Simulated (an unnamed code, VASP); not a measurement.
## Two plane-wave programs on Ba2ZnP2

Contents of POSCAR:

```
Ba2ZnP2
1.0
    0.0000000000      0.0000000000      6.3303510000
    6.6981760000      0.0000000000      0.0000000000
    3.3490880000      6.4979050000     -3.1651760000
Ba Zn P
4 2 4
Direct
    0.3597000000      0.8314800000      0.7194000000
    0.6403000000      0.1685200000      0.2806000000
    0.1403000000      0.5508800000      0.2806000000
    0.8597000000      0.4491200000      0.7194000000
    0.2500000000      0.0000000000      0.0000000000
    0.7500000000      0.0000000000      0.0000000000
    0.1064900000      0.0935900000      0.2129800000
    0.8935100000      0.9064100000      0.7870200000
    0.3935100000      0.3065700000      0.7870200000
    0.6064900000      0.6934300000      0.2129800000
```

INCAR.step1

```
SYSTEM = Ba2ZnP2
PREC     = Accurate       ! precision mode
ENCUT    = 520            ! plane-wave cutoff, eV
ISMEAR   = -5             ! smearing method
SIGMA    = 0.1            ! smearing width, eV
LREAL    = .False.        ! projectors in reciprocal space
LASPH    = .True.         ! aspherical terms in the spheres
NELM     = 80             ! most SCF steps
NBANDS   = 53             ! bands
GGA      = PE             ! functional
ALGO     = Normal         ! electronic algorithm
EDIFF    = 1E-4           ! SCF threshold, eV
LWAVE    = .True.         ! write WAVECAR
LCHARG   = .False.        ! write CHGCAR
```

INCAR.step2

```
SYSTEM = Ba2ZnP2
PREC     = Accurate       ! precision mode
ENCUT    = 520            ! plane-wave cutoff, eV
EDIFF    = 1E-6           ! SCF threshold, eV
ISMEAR   = -5             ! smearing method
SIGMA    = 0.1            ! smearing width, eV
LREAL    = .False.        ! projectors in reciprocal space
LASPH    = .True.         ! aspherical terms in the spheres
NELM     = 80             ! most SCF steps
ALGO     = Normal         ! electronic algorithm
ISIF     = 2              ! what is computed and relaxed
LWAVE    = .False.        ! write WAVECAR
LCHARG   = .True.         ! write CHGCAR
METAGGA  = R2SCAN         ! meta-GGA
LMIXTAU  = .True.       
LELF     = .True.         ! ELF
LVHAR    = .True.       
NBANDS   = 53             ! bands
ISTART   = 1
```

The input KPOINTS:

```
regular mesh
0
Gamma
  5 5 5
  0 0 0
```

Input for the unnamed code:

```yaml
crystal:
  lattice:
    - [0.0, 0.0, 6.330351]
    - [6.698176, 0.0, 0.0]
    - [3.349088, 6.497905, -3.165176]
  atoms:
    - { symbol: Ba, position: [0.3597, 0.83148, 0.7194] }
    - { symbol: Ba, position: [0.6403, 0.16852, 0.2806] }
    - { symbol: Ba, position: [0.1403, 0.55088, 0.2806] }
    - { symbol: Ba, position: [0.8597, 0.44912, 0.7194] }
    - { symbol: Zn, position: [0.25, 0.0, 0.0] }
    - { symbol: Zn, position: [0.75, 0.0, 0.0] }
    - { symbol: P, position: [0.10649, 0.09359, 0.21298] }
    - { symbol: P, position: [0.89351, 0.90641, 0.78702] }
    - { symbol: P, position: [0.39351, 0.30657, 0.78702] }
    - { symbol: P, position: [0.60649, 0.69343, 0.21298] }
  symmetry: { tolerance: 0.0003 }
kpoints:
  mp_grid: { grid: [5, 5, 5], shift: [0, 0, 0] }
  band_path:
    path:
      - [0.0, 0.0, 0.0]
      - [0.0, 0.0, 0.5]
      - [0.0, 0.36717605, 0.68358802]
      - [0.0, 0.63282395, 0.31641198]
      - [0.0, 0.0, 0.0]
      - [0.61863665, 0.0, -0.30931833]
      - [0.38136335, 0.0, 0.30931833]
      - [0.0, 0.0, 0.5]
      - [0.0, 0.0, 0.0]
      - [0.5, 0.5, 0.0]
      - [0.5, 0.5, 0.25]
    npoints: 6
magnetization:
  spin_polarized: false
scf:
  occupations: { method: tetrahedron }
  lower_state_search: "off"
  max_iter: 200
hamiltonian:
  pseudopotentials: { kind: paw }
  xc: r2scan
basis:
  ecutwfc: 500
  fft_grid_basis: typed
output:
  forces: true
  stress: true
  eigenvalues: true
  bader: true
  populations: true
  elf: true
  write_potential: true
  volumetric_format: npy
  dos:
    e_range: [-12, 8]
    de: 0.05
    projected: { site_lists: { Ba: [Ba], P: [P], Zn: [Zn] } }
checkpoint:
  read: saved_state
```

Alike in both runs: task single point; functional r2SCAN; k mesh 5 × 5 × 5; occupations tetrahedron; no spin polarisation.

```csv
,VASP,unnamed code
version,VASP 6.6.1,unnamed code
potentials or method,"VASP PAW PBE potentials, release 64 (Ba_sv, Zn, P)",PAW plane waves
plane-wave cutoff (eV),520,500
valence electrons in the cell,84,84
```

|  | VASP | unnamed code | unnamed code less VASP |
| --- | --- | --- | --- |
| gap on the k mesh at the Fermi level (eV) | 0.85 | 0.90 | +0.048 |
| pressure (GPa) | 2.5 | 1.9 | -0.64 |
| traceless stress, the component that is largest in VASP (GPa) | 0.24 | 0.22 | -0.019 |
| rms of the force components (eV/Å) | 0.063 | 0.054 | -0.0083 |

VASP's potentials were made for PBE, not for r2SCAN. Atom by atom the forces differ by 0.024 eV/Å (rms over components). The unnamed code's warnings: band table not solved further, product built on unsolved table, tetrahedron derivatives may miss energy slope.

Spin-orbit coupling is off throughout.
